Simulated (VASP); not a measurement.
# P in VASP: notebook

Runs on P. Level: PBE. Tasks: single point.

Program: VASP 6.6.1. These are calculated values, not measurements. Logs are shortened: lines on timing, memory, paths and dates and some standing lists are left out, and cuts for length are marked.

### Step 1. The cell of the first run

The typed cell holds 2 atoms: a = 2.569 Å, b = 2.459 Å, c = 4.845 Å, α = 90.00°, β = 90.01°, γ = 90.00°.

### Step 2. Single point, PBE (strain +0.0450 x Voigt [1, 0, 0, 0, 0, 0])

The input, INCAR:

```
PREC = Accurate
ENCUT = 520
EDIFF = 1E-6
ISMEAR = 0
SIGMA = 0.15
LREAL = F
LASPH = T
NELM = 100
ALGO = Normal
ISIF = 2
LWAVE = F
LCHARG = T
GGA = PE
LELF = T
LVHAR = T
NBANDS = 12
```

The input, KPOINTS:

```
regular mesh
0
Gamma
  24 24 12
```

The input, POSCAR:

```
P
1.0
    2.5692444405      0.0000000000      0.0051694020
    0.0000000000      2.4586464989      0.0000000000
   -0.0107146947      0.0000000000      4.8446881202
P
2
Direct
    0.9999995512      0.0000000000      0.2500188639
    0.0000004488      0.0000000000      0.7499811361
```

Potentials or basis: VASP PAW PBE potentials, release 64 (P).

The run is started by

```console
> cat potpaw_PBE.64/P/POTCAR > POTCAR
> mpirun -np 1 vasp_std > vasp.out
```

OUTCAR:

```text
PREC = Accurate
   ENCUT = 520
   EDIFF = 1E-6
   ISMEAR = 0
   LREAL = F
   LASPH = T
   NELM = 100
   ISIF = 2
   GGA = PE

 ion  position               nearest neighbor table
   1  1.000  0.000  0.250-   2 2.42   2 2.42
   2  0.000  0.000  0.750-   1 2.42   1 2.42

  LATTYP: Found a simple monoclinic cell.
 ALAT       =     2.5692496410
 B/A-ratio  =     0.9569511890
 C/A-ratio  =     1.8856478138
 COS(beta)  =    -0.0001996048

  Lattice vectors:

 A1 = (   2.5692444405,   0.0000000000,   0.0051694020)
 A2 = (   0.0000000000,   2.4586464989,   0.0000000000)
 A3 = (  -0.0107146947,   0.0000000000,   4.8446881202)

Analysis of symmetry for initial positions (statically):
=====================================================================
 Subroutine PRICEL returns:
 Original cell was already a primitive cell.

 Routine SETGRP: Setting up the symmetry group for a
 simple monoclinic supercell.

 Subroutine GETGRP returns: Found  4 space group operations
 (whereof  4 operations were pure point group operations)
 out of a pool of  4 trial point group operations.

The static configuration has the point symmetry C_2h.

Analysis of symmetry for dynamics (positions and initial velocities):
=====================================================================
 Subroutine PRICEL returns:
 Original cell was already a primitive cell.

 Routine SETGRP: Setting up the symmetry group for a
 simple monoclinic supercell.

 Subroutine GETGRP returns: Found  4 space group operations
 (whereof  4 operations were pure point group operations)
 out of a pool of  4 trial point group operations.

The dynamic configuration has the point symmetry C_2h.

 Subroutine INISYM returns: Found  4 space group operations
 (whereof  4 operations are pure point group operations),
 and found     1 'primitive' translations

----------------------------------------------------------------------------------------

                                     Primitive cell

  volume of cell :      30.6034

  direct lattice vectors                    reciprocal lattice vectors
     2.569244440  0.000000000  0.005169402     0.389217754  0.000000000  0.000860809
     0.000000000  2.458646499  0.000000000     0.000000000  0.406727848  0.000000000
    -0.010714695  0.000000000  4.844688120    -0.000415305  0.000000000  0.206410717

  length of vectors
     2.569249641  2.458646499  4.844699969     0.389218706  0.406727848  0.206411135

  position of ions in fractional coordinates (direct lattice)
     0.999999551  0.000000000  0.250018864
     0.000000449  0.000000000  0.749981136

  ion indices of the primitive-cell ions
   primitive index   ion index
                 1           1
                 2           2

----------------------------------------------------------------------------------------

 KPOINTS: regular mesh

Automatic generation of k-mesh.
 Grid dimensions read from file:
 generate k-points for:   24   24   12

 Generating k-lattice:

  Cartesian coordinates                     Fractional coordinates (reciprocal lattice)
     0.016217406  0.000000000  0.000035867     0.041666667  0.000000000  0.000000000
     0.000000000  0.016946994  0.000000000     0.000000000  0.041666667  0.000000000
    -0.000034609  0.000000000  0.017200893     0.000000000  0.000000000  0.083333333

  Length of vectors
     0.016217446  0.016946994  0.017200928

  Shift w.r.t. Gamma in fractional coordinates (k-lattice)
     0.000000000  0.000000000  0.000000000

 Subroutine IBZKPT returns following result:
 ===========================================

 Found   1898 irreducible k-points:

 Following reciprocal coordinates:
            Coordinates               Weight
  0.000000  0.000000  0.000000      1.000000
  0.041667  0.000000 -0.000000      2.000000
  0.083333  0.000000  0.000000      2.000000
  0.125000  0.000000 -0.000000      2.000000
  0.166667  0.000000 -0.000000      2.000000
  0.208333  0.000000 -0.000000      2.000000
[... 16 lines left out ...]
  0.375000  0.041667  0.000000      4.000000
  0.416667  0.041667 -0.000000      4.000000
 [... further k-points ...]
   k-points           NKPTS =   1898   k-points in BZ     NKDIM =   1898   number of bands    NBANDS=     12
   number of dos      NEDOS =    301   number of ions     NIONS =      2
   total plane-waves  NPLWV =  12960
   dimension x,y,z NGX =    20 NGY =   18 NGZ =   36
   dimension x,y,z NGXF=    40 NGYF=   36 NGZF=   72
   ions per type =               2
   NGX,Y,Z   is equivalent  to a cutoff of  12.94, 12.17, 12.35 a.u.
   NGXF,Y,Z  is equivalent  to a cutoff of  25.88, 24.34, 24.71 a.u.
 SYSTEM =  unknown system
   PREC   = accura    normal or accurate (medium, high low for compatibility)
   ISTART =      0    job   : 0-new  1-cont  2-samecut
   ICHARG =      2    charge: 1-file 2-atom 10-const
   ISPIN  =      1    spin polarized calculation?
   LNONCOLLINEAR =      F non collinear calculations
   LSORBIT =      F    spin-orbit coupling
   LASPH  =      T    aspherical Exc in radial PAW
   ENCUT  =  520.0 eV  38.22 Ry    6.18 a.u.   4.78  4.57  9.01*2*pi/ulx,y,z
   NELM   =    100;   NELMIN=  2; NELMDL= -5     # of ELM steps
   EDIFF  = 0.1E-05   stopping-criterion for ELM
   LREAL  =      F    real-space projection
   EDIFFG = 0.1E-04   stopping-criterion for IOM
   NSW    =      0    number of steps for IOM
   IBRION =     -1    ionic relax: 0-MD 1-quasi-New 2-CG
   NFREE  =      0    steps in history (QN), initial steepest desc. (CG)
   ISIF   =      2    stress and relaxation
   ISYM   =      2    0-nonsym 1-usesym 2-fastsym
   POTIM  = 0.5000    time-step for ionic-motion
   TEBEG  =    0.0;   TEEND  =   0.0 temperature during run
   PSTRESS=    0.0 pullay stress
   NELECT =      10.0000    total number of electrons
   NUPDOWN=      -1.0000    fix difference up-down
   EMIN   =  10.00;   EMAX   =-10.00  energy-range for DOS
   EFERMI =   0.00;   METHOD = LEGACY
   ISMEAR =     0;   SIGMA  =   0.15  broadening in eV -4-tet -1-fermi 0-gaus
   EFERMI_NEDOS =   21; number of points for ismear=-14 and -15
   IALGO  =     38    algorithm
   IMIX   =      4    mixing-type and parameters
     AMIX     =   0.40;   BMIX     =  1.00
     AMIX_MAG =   1.60;   BMIX_MAG =  1.00
  volume/ion in A,a.u.               =      15.30       103.26
  Fermi-wavevector in a.u.,A,eV,Ry     =   1.127591  2.130839 17.299295  1.271462
  Thomas-Fermi vector in A             =   2.264278
   LORBIT       =      0    0 simple, 1 ext, 2 COOP (PROOUT), +10 PAW based schemes
   GGA     = PE    functional components
   LHFCALC =     F    Hartree Fock is set to
   AEXX    =    0.0000 exact exchange contribution
   IVDW    =     0    specifies the selected vdW correction
   LEPSILON=     F    determine dielectric tensor
   LRPA    =     F    only Hartree local field effects (RPA)
 non-spin polarized calculation
 Gauss-broadening in eV      SIGMA  =   0.15
  energy-cutoff  :      520.00
  volume of cell :       30.60
 maximum number of plane-waves:       854
   NGX =  9   NGY =  9   NGZ = 19

 number of electron      10.0000000 magnetization

 number of electron       9.9999999 magnetization

 Free energy of the ion-electron system (eV)
  ---------------------------------------------------
  ext. energy  EPLUGINS =         0.00000000
  ---------------------------------------------------
  free energy    TOTEN  =       -10.49633141 eV

  energy without entropy =      -10.48869840  energy(sigma->0) =      -10.49251490

 E-fermi :   8.9615     XC(G=0): -11.0565

 val. band max:        8.9613744768   @ k =   0.1667   0.3333   0.5000
 cond. band min:       8.9616293661   @ k =  -0.4167   0.5000   0.1667
 fundamental gap:      0.0002548893
 Fermi energy:         8.9615246842

 k-point     1 :       0.0000    0.0000    0.0000
  band No.  band energies     occupation
      1      -7.0788      2.00000
      2      -2.5389      2.00000
      3       0.6430      2.00000
      4      12.3846      0.00000
      5      14.0675      0.00000
      6      14.6927      0.00000
      7      15.3760      0.00000
      8      15.4013      0.00000
      9      16.0915      0.00000
     10      17.0099      0.00000
     11      18.3716      0.00000
     12      21.8128      0.00000

 k-point     2 :       0.0417    0.0000   -0.0000
  band No.  band energies     occupation
      1      -7.0444      2.00000
      2      -2.5041      2.00000
      3       0.6736      2.00000
      4      11.7731      0.00000
      5      14.0936      0.00000
      6      14.7186      0.00000
      7      14.8908      0.00000
      8      15.9995      0.00000
      9      16.1370      0.00000
     10      17.0340      0.00000
     11      18.8162      0.00000
     12      21.1187      0.00000

 k-point     3 :       0.0833    0.0000    0.0000
  band No.  band energies     occupation
      1      -6.9413      2.00000
      2      -2.3996      2.00000
      3       0.7649      2.00000
      4      10.5764      0.00000
      5      13.8710      0.00000
      6      14.1712      0.00000
      7      14.7958      0.00000
      8      16.1883      0.00000
      9      17.1056      0.00000
     10      17.2292      0.00000
     11      19.7082      0.00000
     12      19.8147      0.00000
[... 286 lines left out ...]
 k-point    23 :       0.3750    0.0417    0.0000
  band No.  band energies     occupation
      1      -4.5026      2.00000
      2       0.1456      2.00000
      3       2.3454      2.00000
      4       2.7752      2.00000
      5       6.1104      2.00000
      6      11.5440      0.00000
      7      15.0547      0.00000
      8      16.4333      0.00000
      9      18.2115      0.00000
     10      18.3483      0.00000
     11      23.3855      0.00000
     12      24.3506      0.00000

 k-point    24 :       0.4167    0.0417   -0.0000
  band No.  band energies     occupation
      1      -4.0576      2.00000
      2       0.6513      2.00000
      3       1.5615      2.00000
      4       3.0850      2.00000
      5       5.2915      2.00000
      6      10.8720      0.00000
      7      15.2981      0.00000
      8      16.6685      0.00000
      9      18.4362      0.00000
     10      18.5530      0.00000
     11      23.1306      0.00000
     12      24.5736      0.00000

 [... further k-points ...]
[... 5 lines left out ...]
  --------------------------------------------------------------------------------------
  -------------------------------------------------------------------------------------
  Total       -1.8946664     -0.3983271      0.0822744      0.0000000      0.0000000     -0.0018164
  in kB      -99.1914091    -20.8536052      4.3073103      0.0000000      0.0000000     -0.0950937
  external PRESSURE =     -38.5792346 kB  Pullay stress =       0.0000000 kB

 VOLUME and BASIS-vectors are now :
 -----------------------------------------------------------------------------
  energy-cutoff  :      520.00
  volume of cell :       30.60
      direct lattice vectors                 reciprocal lattice vectors
     2.569244440  0.000000000  0.005169402     0.389217754  0.000000000  0.000860809
     0.000000000  2.458646499  0.000000000     0.000000000  0.406727848  0.000000000
    -0.010714695  0.000000000  4.844688120    -0.000415305  0.000000000  0.206410717

 POSITION                                       TOTAL-FORCE (eV/Angst)
 -----------------------------------------------------------------------------------
      2.56656      0.00000      1.21643         0.000003      0.000000     -0.000240
     -0.00803      0.00000      3.63342        -0.000003      0.000000      0.000240
 -----------------------------------------------------------------------------------
    total drift:                                0.000000     -0.000000     -0.000000

  FREE ENERGIE OF THE ION-ELECTRON SYSTEM (eV)
  ---------------------------------------------------
  free  energy   TOTEN  =       -10.4963314061 eV

  energy  without entropy=      -10.4886984008  energy(sigma->0) =      -10.49251490
```

It took 2.6 min on 1 thread of Intel Xeon 6975P-C (Granite Rapids), shared host; peak memory 0.57 GiB.

What came out:

```yaml
Free_energy: -10.4963 eV
Pressure: -3.9 GPa
Band_gap_on_the_k_mesh: zero (bands 5 and 6 overlap by 8.78 eV)
```

Stress tensor (GPa, compression positive):
```
-9.92  0.00 -0.01
 0.00 -2.09  0.00
-0.01  0.00  0.43
```

Levels at points of the mesh, in eV from the Fermi level:
```tsv
k point	band 3	band 4	band 5	band 6	band 7	band 8
(0.00, 0.00, 0.00)	-8.32	3.42	5.11	5.73	6.41	6.44
(0.50, 0.00, 0.00)	-7.75	-5.61	-4.55	1.28	7.29	7.90
(0.00, 0.50, 0.00)	-6.83	-5.03	-4.76	1.33	6.21	8.45
(0.50, 0.50, 0.00)	-4.77	-2.62	-2.32	-2.19	-1.45	1.25
(0.00, 0.00, 0.50)	-2.53	-2.53	4.55	4.55	6.21	6.21
(0.50, 0.00, 0.50)	-6.88	-6.88	0.28	0.28	6.57	6.57
(0.00, 0.50, 0.50)	-7.01	-7.01	0.94	0.94	6.51	6.51
(0.50, 0.50, 0.50)	-4.34	-4.34	-3.54	-3.54	2.64	2.64
```

Caveat: the cell differs from its parent crystal (strain +0.0450 x Voigt [1, 0, 0, 0, 0, 0]); the stress differs along the axes, from -10 to 0 GPa.

### Step 3. Single point, PBE (strain +0.0525 x Voigt [1, 0, 0, 0, 0, 0])

The input, INCAR:

```
PREC     = Accurate       # precision mode
ENCUT    = 520            # plane-wave cutoff, eV
EDIFF    = 1E-6           # SCF threshold, eV
ISMEAR   = 0              # smearing method
SIGMA    = 0.15           # smearing width, eV
LREAL    = False          # projectors in reciprocal space
LASPH    = True           # aspherical terms in the spheres
NELM     = 100            # most SCF steps
ALGO     = Normal         # electronic algorithm
ISIF     = 2              # what is computed and relaxed
LWAVE    = False          # write WAVECAR
LCHARG   = False          # write CHGCAR
GGA      = PE             # functional
NBANDS   = 12             # bands
```

The input, KPOINTS:

```
Automatic mesh
0
Gamma
  24 24 12
```

The input, POSCAR:

```
P
1.0
    2.5876839939      0.0000000000      0.0051694020
    0.0000000000      2.4586464989      0.0000000000
   -0.0107915945      0.0000000000      4.8446881202
P
2
Direct
    0.9999995512      0.0000000000      0.2500188639
    0.0000004488      0.0000000000      0.7499811361
```

Potentials or basis: VASP PAW PBE potentials, release 64 (P).

The run is started by

```console
> cat potpaw_PBE.64/P/POTCAR > POTCAR
> mpirun -np 1 vasp_std > vasp.out
```

Run time: 2.3 min. Hardware: 1 thread of Intel Xeon 6975P-C (Granite Rapids), shared host; peak memory 0.57 GiB.

Results (log left out):

```
Free energy            : -10.4819 eV
Pressure               : -4.3 GPa
Band gap on the k mesh : zero (bands 5 and 6 overlap by 8.74 eV)
```

Stress tensor (GPa, compression positive):
```
-11.24   0.00  -0.01
  0.00  -2.25   0.00
 -0.01   0.00   0.45
```

Levels at points of the mesh, in eV from the Fermi level:
```csv
k point,band 2,band 3,band 4,band 5,band 6,band 7,band 8,band 9
"(0.00, 0.00, 0.00)",-11.43,-8.27,3.22,5.16,5.78,6.22,6.38,7.17
"(0.50, 0.00, 0.00)",-8.12,-7.80,-5.65,-4.46,1.33,7.26,7.87,9.11
"(0.00, 0.50, 0.00)",-8.24,-6.74,-4.98,-4.71,1.38,6.01,8.50,8.79
"(0.50, 0.50, 0.00)",-5.59,-4.68,-2.65,-2.35,-2.26,-1.35,1.29,4.33
"(0.00, 0.00, 0.50)",-14.53,-2.47,-2.47,4.35,4.35,6.26,6.26,7.65
"(0.50, 0.00, 0.50)",-11.18,-6.81,-6.81,0.24,0.24,6.62,6.63,8.30
"(0.00, 0.50, 0.50)",-10.26,-6.96,-6.96,1.01,1.01,6.56,6.56,7.07
"(0.50, 0.50, 0.50)",-6.68,-4.38,-4.38,-3.45,-3.45,2.69,2.69,4.11
```

Caveat: the cell differs from its parent crystal (strain +0.0525 x Voigt [1, 0, 0, 0, 0, 0]); the stress differs along the axes, from -11 to 0 GPa.

[end of part 1 of 2]
